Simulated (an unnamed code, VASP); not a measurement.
# W in VASP and in the unnamed code

The input POSCAR:

```
W
1.0
    3.1686210655      0.0000000000      0.0000000000
    0.0000000000      3.1686210655      0.0000000000
    0.0000000000      0.0000000000     22.3372000000
W
5
Direct
    0.0000000000      0.0000000000      0.3650615703
    0.5000000000      0.5000000000      0.4280451031
    0.0000000000      0.0000000000      0.4999999963
    0.5000000000      0.5000000000      0.5719548985
    0.0000000000      0.0000000000      0.6349384318
```

Contents of INCAR.step1:

```
SYSTEM = W
PREC     = Accurate       ! precision mode
ENCUT    = 440            ! plane-wave cutoff, eV
ISMEAR   = -1             ! smearing method
SIGMA    = 0.08           ! smearing width, eV
LREAL    = .False.        ! projectors in reciprocal space
LASPH    = .True.         ! aspherical terms in the spheres
NELM     = 120            ! most SCF steps
NBANDS   = 43             ! bands
GGA      = PE             ! functional
ALGO     = Normal         ! electronic algorithm
EDIFF    = 1E-5           ! SCF threshold, eV
LWAVE    = .True.         ! write WAVECAR
LCHARG   = .False.        ! write CHGCAR
GGA_COMPAT= .False.      
NELMDL   = -8
```

Contents of INCAR.step2:

```
SYSTEM = W
PREC     = Accurate       ! precision mode
ENCUT    = 440            ! plane-wave cutoff, eV
EDIFF    = 1E-6           ! SCF threshold, eV
ISMEAR   = -1             ! smearing method
SIGMA    = 0.08           ! smearing width, eV
LREAL    = .False.        ! projectors in reciprocal space
LASPH    = .True.         ! aspherical terms in the spheres
NELM     = 120            ! most SCF steps
ALGO     = Normal         ! electronic algorithm
ISIF     = 2              ! what is computed and relaxed
LWAVE    = .False.        ! write WAVECAR
LCHARG   = .False.        ! write CHGCAR
METAGGA  = R2SCAN         ! meta-GGA
LMIXTAU  = .True.       
NBANDS   = 43             ! bands
ISTART   = 1            
GGA_COMPAT= .False.
```

The input KPOINTS:

```
Automatic mesh
0
Gamma
  10 10 1
  0 0 0
```

Input for the unnamed code:

```yaml
crystal:
  lattice:
    - [3.1686210655, 0.0, 0.0]
    - [0.0, 3.1686210655, 0.0]
    - [0.0, 0.0, 22.3372]
  atoms:
    - { symbol: W, position: [0.0, 0.0, 0.3650615703] }
    - { symbol: W, position: [0.5, 0.5, 0.4280451031] }
    - { symbol: W, position: [0.0, 0.0, 0.4999999963] }
    - { symbol: W, position: [0.5, 0.5, 0.5719548985] }
    - { symbol: W, position: [0.0, 0.0, 0.6349384318] }
kpoints:
  mp_grid: { grid: [10, 10, 1] }
scf:
  occupations: { method: fermi_dirac, width: 0.08 }
hamiltonian:
  xc: r2scan
  pseudopotentials: { kind: paw }
output:
  forces: true
  stress: true
  eigenvalues: true
  core_levels: { shells: { W: ["4f"] }, counted_from: fermi_level, add_spin: false }
```

Alike in both runs: task single point; functional r2SCAN; k mesh 10 × 10 × 1; occupations fermi-dirac, width 0.08 eV; no spin polarisation.

|  | VASP | unnamed code |
| --- | --- | --- |
| version | VASP 6.6.1 | unnamed code |
| potentials or method | VASP PAW PBE potentials, release 64 (W_sv) | PAW with the unnamed code's default frozen-core files, scalar-relativistic |
| plane-wave cutoff (eV) | 440 | 500 |
| valence electrons in the cell | 70 | 70 |

The unnamed code gave:

* rms of the force components (eV/Å): 0.002

Problem. Which values does VASP return?

Solution. rms of the force components (eV/Å): 0.029.

VASP's potentials were made for PBE, not for r2SCAN. Atom by atom the forces differ by 0.030 eV/Å (rms over components).

Spin-orbit coupling is off throughout.

How long it took:

|  | VASP | unnamed code |
| --- | --- | --- |
| wall time | not given | 81 s |
| run on | 1 core | 2 threads |
| processor | virtual AMD Turin | Arm Neoverse V2 |
| launch command | `mpirun -np 1 vasp_std > vasp.out` | `dft run input.yaml --threads 2 --pin off --max-ram 4096MiB --backend cpu --events-out ev --progress --plain --runs-dir out` |

Each run was timed once on a shared host, so it is rough. A time includes anything else that the run computed. The unnamed code was a development build.
